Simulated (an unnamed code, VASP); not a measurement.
## BeH2: VASP beside the unnamed code

```
Be H
1.0
     0.00000    1.98085    1.98085
     1.98085    0.00000    1.98085
     1.98085    1.98085    0.00000
Be H
1 2
Direct
  0.00000 0.00000 0.00000
  0.25000 0.25000 0.25000
  0.75000 0.75000 0.75000
```

Alike in both runs: task single point; functional PBE; k mesh 8 × 8 × 8; occupations gaussian, width 0.05 eV; no spin polarisation.

|  | VASP | unnamed code |
| --- | --- | --- |
| version | VASP 6.6.1 | unnamed code |
| potentials or method | VASP PAW PBE potentials, release 64 (Be, H), cutoff 600 eV | scalar-relativistic, plane waves, PAW |
| valence electrons in the cell | 4 | 4 |

|  | VASP | unnamed code | unnamed code less VASP |
| --- | --- | --- | --- |
| gap on the k mesh at the Fermi level (eV) | none | none | - |
| pressure (GPa) | -0.7 | -0.7 | -0.01 |

A gap of «none» marks a metal or a gap that the smearing closes. The functional is the same, so the differences come from potentials, cutoffs and numerics.

Run times:

|  | VASP | unnamed code |
| --- | --- | --- |
| wall time | not given | 0.89 s |
| run on | 1 core | 1 thread |
| processor | Intel Xeon Platinum 8488C (Sapphire Rapids) | Arm Neoverse N1 |
| launch command | `mpirun -np 1 vasp_std > vasp.out` | `dft run input.yaml --threads 1 --pin off --max-ram 1228MiB --backend cpu --events-out ev --progress --plain --runs-dir out` |

Each run was timed once on a host shared with other jobs, which can slow it. A run may also have computed things that aren't shown. The unnamed code was a development build. These times show the scale of the cost.
